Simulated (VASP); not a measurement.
# B3As4 (Pm-3m) in VASP: relaxation of cell and atoms with PBE

Aim: the relaxation of cell and atoms of B3As4 with PBE.

Everything below comes from runs of VASP 6.6.1. Logs are shortened: lines on timing, memory, paths and dates and some standing lists are left out, and cuts for length are marked.

## (1) The cell of the first run

It takes space group Pm-3m (No. 221, cubic). The conventional cell has a = 4.579 Å, b = 4.579 Å, c = 4.579 Å, α = 90.00°, β = 90.00°, γ = 90.00°. B (site symmetry 4/mmm) has 6 As at 2.29 Å within 3.0 Å. Within 3.0 Å of As (site symmetry m-3m) lie 6 B at 2.29 Å. As (site symmetry 4/mmm) has 4 B at 2.29 Å within 3.0 Å.

The cell was generated, and may not be a known phase.

## (2) Relaxation of cell and atoms, PBE

File INCAR:

```
  PREC = Accurate
  ENCUT = 500
  EDIFF = 1E-7
  ISMEAR = 0
  SIGMA = 0.2
  LREAL = False
  LASPH = True
  NELM = 120
  ALGO = Normal
  ISIF = 3
  LWAVE = False
  LCHARG = False
  GGA = PE
  IBRION = 2
  NSW = 36
  EDIFFG = -0.08
  GGA_COMPAT = False
  NELMIN = 4
```

File KPOINTS:

```
regular mesh
0
Gamma
  4 4 4
```

File POSCAR:

```
B3As4
1.0
    4.5794478700      0.0000000000      0.0000000000
    0.0000000000      4.5794478700      0.0000000000
    0.0000000000      0.0000000000      4.5794478700
B As
3 4
Direct
    0.5000000000      0.5000000000      0.0000000000
    0.0000000000      0.5000000000      0.5000000000
    0.5000000000      0.0000000000      0.5000000000
    0.5000000000      0.5000000000      0.5000000000
    0.5000000000      0.0000000000      0.0000000000
    0.0000000000      0.5000000000      0.0000000000
    0.0000000000      0.0000000000      0.5000000000
```

Potentials or basis: VASP PAW PBE potentials, release 64 (B, As).

Command:

```
> cat potpaw_PBE.64/B/POTCAR potpaw_PBE.64/As/POTCAR > POTCAR
> mpirun -np 1 vasp_std > vasp.out
```

OUTCAR:

```text
PREC = Accurate
   ENCUT = 500
   EDIFF = 1E-7
   ISMEAR = 0
   LREAL = False
   LASPH = True
   NELM = 120
   ISIF = 3
   GGA = PE
   IBRION = 2
   NSW = 36
   EDIFFG = -0.08
   NELMIN = 4

 ion  position               nearest neighbor table
   1  0.500  0.500  0.000-   4 2.29   5 2.29   6 2.29   4 2.29   5 2.29   6 2.29
   2  0.000  0.500  0.500-   4 2.29   6 2.29   7 2.29   6 2.29   7 2.29   4 2.29
   3  0.500  0.000  0.500-   4 2.29   5 2.29   7 2.29   5 2.29   4 2.29   7 2.29
   4  0.500  0.500  0.500-   1 2.29   2 2.29   3 2.29   1 2.29   3 2.29   2 2.29
   5  0.500  0.000  0.000-   1 2.29   3 2.29   3 2.29   1 2.29
   6  0.000  0.500  0.000-   1 2.29   2 2.29   2 2.29   1 2.29
   7  0.000  0.000  0.500-   2 2.29   3 2.29   2 2.29   3 2.29

  LATTYP: Found a simple cubic cell.
 ALAT       =     4.5794478700

  Lattice vectors:

 A1 = (   4.5794478700,   0.0000000000,   0.0000000000)
 A2 = (   0.0000000000,   4.5794478700,   0.0000000000)
 A3 = (   0.0000000000,   0.0000000000,   4.5794478700)

Analysis of symmetry for initial positions (statically):
=====================================================================
 Subroutine PRICEL returns:
 Original cell was already a primitive cell.

 Routine SETGRP: Setting up the symmetry group for a
 simple cubic supercell.

 Subroutine GETGRP returns: Found 48 space group operations
 (whereof 48 operations were pure point group operations)
 out of a pool of 48 trial point group operations.

The static configuration has the point symmetry O_h .

Analysis of symmetry for dynamics (positions and initial velocities):
=====================================================================
 Subroutine PRICEL returns:
 Original cell was already a primitive cell.

 Routine SETGRP: Setting up the symmetry group for a
 simple cubic supercell.

 Subroutine GETGRP returns: Found 48 space group operations
 (whereof 48 operations were pure point group operations)
 out of a pool of 48 trial point group operations.

The dynamic configuration has the point symmetry O_h .

 Subroutine INISYM returns: Found 48 space group operations
 (whereof 48 operations are pure point group operations),
[... 156 lines left out ...]
  volume of cell :       96.04
      direct lattice vectors                 reciprocal lattice vectors
     4.579447870  0.000000000  0.000000000     0.218366936  0.000000000  0.000000000
     0.000000000  4.579447870  0.000000000     0.000000000  0.218366936  0.000000000
     0.000000000  0.000000000  4.579447870     0.000000000  0.000000000  0.218366936

 POSITION                                       TOTAL-FORCE (eV/Angst)
 -----------------------------------------------------------------------------------
      2.28972      2.28972      0.00000         0.000000      0.000000      0.000000
      0.00000      2.28972      2.28972         0.000000      0.000000      0.000000
      2.28972      0.00000      2.28972         0.000000      0.000000      0.000000
      2.28972      2.28972      2.28972         0.000000      0.000000      0.000000
      2.28972      0.00000      0.00000         0.000000      0.000000      0.000000
      0.00000      2.28972      0.00000         0.000000      0.000000      0.000000
      0.00000      0.00000      2.28972         0.000000      0.000000      0.000000
 -----------------------------------------------------------------------------------
    total drift:                                0.000000      0.000000      0.000000

  FREE ENERGIE OF THE ION-ELECTRON SYSTEM (eV)
  ---------------------------------------------------
  free  energy   TOTEN  =       -32.5866426524 eV

  energy  without entropy=      -32.4372533445  energy(sigma->0) =      -32.51194800

--------------------------------------- Ionic step        2  -------------------------------------------

 number of electron      29.0000004 magnetization

 Free energy of the ion-electron system (eV)
  ---------------------------------------------------
  ext. energy  EPLUGINS =         0.00000000
  ---------------------------------------------------
  free energy    TOTEN  =       -32.59025812 eV

  energy without entropy =      -32.44253553  energy(sigma->0) =      -32.51639682

 E-fermi :   6.6426     XC(G=0): -11.0204

 val. band max:        6.6285050766   @ k =   0.5000   0.2500   0.0000
 cond. band min:       6.7105519180   @ k =   0.5000   0.0000   0.0000
 fundamental gap:      0.0820468414
 Fermi energy:         6.6426119289

 k-point     1 :       0.0000    0.0000    0.0000
  band No.  band energies     occupation
      1      -8.9242      2.00000
      2      -3.9581      2.00000
      3      -3.9581      2.00000
      4      -3.3939      2.00000
      5      -0.8428      2.00000
      6      -0.8428      2.00000
[... 187 lines left out ...]
      5      -3.1274      2.00000
      6      -3.1274      2.00000
[... 10 lines left out ...]
     17       8.0139      0.00000
     18       8.0139      0.00000

------------------------ aborting loop because EDIFF is reached ----------------------------------------

  FORCE on cell =-STRESS in cart. coord.  units (eV):
  Direction    XX          YY          ZZ          XY          YZ          ZX
  --------------------------------------------------------------------------------------
  -------------------------------------------------------------------------------------
  Total       -0.2405693     -0.2405693     -0.2405693     -0.0000000      0.0000000     -0.0000000
  in kB       -3.9533255     -3.9533255     -3.9533255     -0.0000000      0.0000000     -0.0000000
  external PRESSURE =      -3.9533255 kB  Pullay stress =       0.0000000 kB

 VOLUME and BASIS-vectors are now :
 -----------------------------------------------------------------------------
  energy-cutoff  :      500.00
  volume of cell :       97.50
      direct lattice vectors                 reciprocal lattice vectors
     4.602523947  0.000000000 -0.000000000     0.217272091  0.000000000  0.000000000
    -0.000000000  4.602523947 -0.000000000    -0.000000000  0.217272091 -0.000000000
    -0.000000000  0.000000000  4.602523947     0.000000000  0.000000000  0.217272091

 POSITION                                       TOTAL-FORCE (eV/Angst)
 -----------------------------------------------------------------------------------
      2.30126      2.30126     -0.00000         0.000000     -0.000000      0.000000
     -0.00000      2.30126      2.30126        -0.000000      0.000000      0.000000
      2.30126      0.00000      2.30126        -0.000000      0.000000      0.000000
      2.30126      2.30126      2.30126        -0.000000     -0.000000      0.000000
      2.30126      0.00000     -0.00000         0.000000     -0.000000      0.000000
     -0.00000      2.30126     -0.00000         0.000000     -0.000000      0.000000
     -0.00000      0.00000      2.30126        -0.000000      0.000000      0.000000
 -----------------------------------------------------------------------------------
    total drift:                                0.000000      0.000000      0.000000

  FREE ENERGIE OF THE ION-ELECTRON SYSTEM (eV)
  ---------------------------------------------------
  free  energy   TOTEN  =       -32.5902581163 eV

  energy  without entropy=      -32.4425355257  energy(sigma->0) =      -32.51639682

 reached required accuracy - stopping structural energy minimisation
```

OSZICAR:

```text
N       E                     dE             d eps       ncg     rms          rms(c)
DAV:   1     0.101920051409E+03    0.10192E+03   -0.12084E+04   360   0.133E+03
DAV:   2    -0.272978144625E+02   -0.12922E+03   -0.12710E+03   490   0.210E+02
DAV:   3    -0.336426205818E+02   -0.63448E+01   -0.61461E+01   456   0.475E+01
[... 17 lines left out ...]
DAV:   4    -0.325902735703E+02    0.74846E-04   -0.34893E-04   440   0.106E-01    0.295E-02
DAV:   5    -0.325902579456E+02    0.15625E-04   -0.28592E-05   440   0.315E-02    0.163E-02
DAV:   6    -0.325902577315E+02    0.21403E-06   -0.18072E-06   450   0.842E-03    0.774E-03
DAV:   7    -0.325902580940E+02   -0.36251E-06   -0.16938E-06   444   0.612E-03    0.817E-04
DAV:   8    -0.325902581163E+02   -0.22237E-07   -0.68053E-08   228   0.167E-03
   2 F= -.32590258E+02 E0= -.32516397E+02  d E =-.361546E-02
```

It took 37 s on 1 thread of Intel Xeon 8481C, shared host; peak memory 0.21 GiB.

Results:

```yaml
Free_energy: -32.5903 eV
Relaxed_volume: 13.93 Å³/atom
Relaxed_cell: a = 4.603 Å, b = 4.603 Å, c = 4.603 Å, α = 90.00°, β = 90.00°, γ = 90.00°
Space_group_after_relaxing_to_0.1_Å: Pm-3m (No. 221)
Energy_gained_by_relaxing: 0.5 meV/atom
Ionic_steps: 2
Pressure_after_relaxing: -0.4 GPa
Band_gap_on_the_k_mesh: zero (an odd number of electrons rules out a gap without spin polarisation)
```

The path:
```tsv
step	energy change (eV)	largest force (eV/Å)	pressure (GPa)	volume (Å³)
1	0.0000	0.0000	1.22	96.04
2	-0.0036	0.0000	-0.40	97.50
```

Final structure:
```
B As
1.0
     4.60252    0.00000    0.00000
     0.00000    4.60252    0.00000
     0.00000    0.00000    4.60252
B As
3 4
Direct
  0.50000 0.50000 0.00000
  0.00000 0.50000 0.50000
  0.50000 0.00000 0.50000
  0.50000 0.50000 0.50000
  0.50000 0.00000 0.00000
  0.00000 0.50000 0.00000
  0.00000 0.00000 0.50000
```

Caveat: an odd number of electrons without spin polarisation forces a metal; a magnetic or distorted state may lie lower.

The gap in the log of VASP goes by the Fermi energy; the results here count the filled bands.